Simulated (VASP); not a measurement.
Here is a VASP 6.6.1 calculation.

The input INCAR:

```
SYSTEM = Ga3F2
ALGO = Normal
EDIFF = 1E-6
ENCUT = 520
GGA = PE
ISIF = 2
ISMEAR = 0
LASPH = .TRUE.
LCHARG = .FALSE.
LREAL = .FALSE.
LWAVE = .FALSE.
NBANDS = 34
NELM = 100
PREC = Accurate
SIGMA = 0.1
```

Contents of KPOINTS:

```
k-points
0
G
  12 12 4
  0 0 0
```

File POSCAR:

```
Ga3F2
1.0
    2.9899722579      0.0000000000      0.0000000000
   -1.4949861290      2.5893919320      0.0000000000
    0.0000000000      0.0000000000     10.4858923697
Ga F
3 2
Direct
    0.0000000000      0.0000000000      0.0000000000
    0.3333333333      0.6666666667      0.6344425370
    0.6666666667      0.3333333333      0.3655574630
    0.3333333333      0.6666666667      0.2170824147
    0.6666666667      0.3333333333      0.7829175853
```

Potentials or basis: VASP PAW PBE potentials, release 64 (Ga_d, F).

Run with:

```sh
$ cat potpaw_PBE.64/Ga_d/POTCAR potpaw_PBE.64/F/POTCAR > POTCAR
$ mpirun -np 1 vasp_std > vasp.out
```

Q: What does it give for the band gap on the k mesh?

A: Zero (an odd number of electrons rules out a gap without spin polarisation).

Q: What does it give for the largest force?

A: 0.034 eV/Å.

Forces on the atoms (eV/Å):
```
Ga   0.000  0.000  0.000
Ga   0.000  0.000 -0.034
Ga   0.000  0.000  0.034
F    0.000  0.000 -0.032
F    0.000  0.000  0.032
```

The PBE single point behind this (5 atoms in its input) took 2.4 min (wall time) on one MPI rank of Intel Xeon Platinum 8488C (Sapphire Rapids). The host was shared with other jobs.
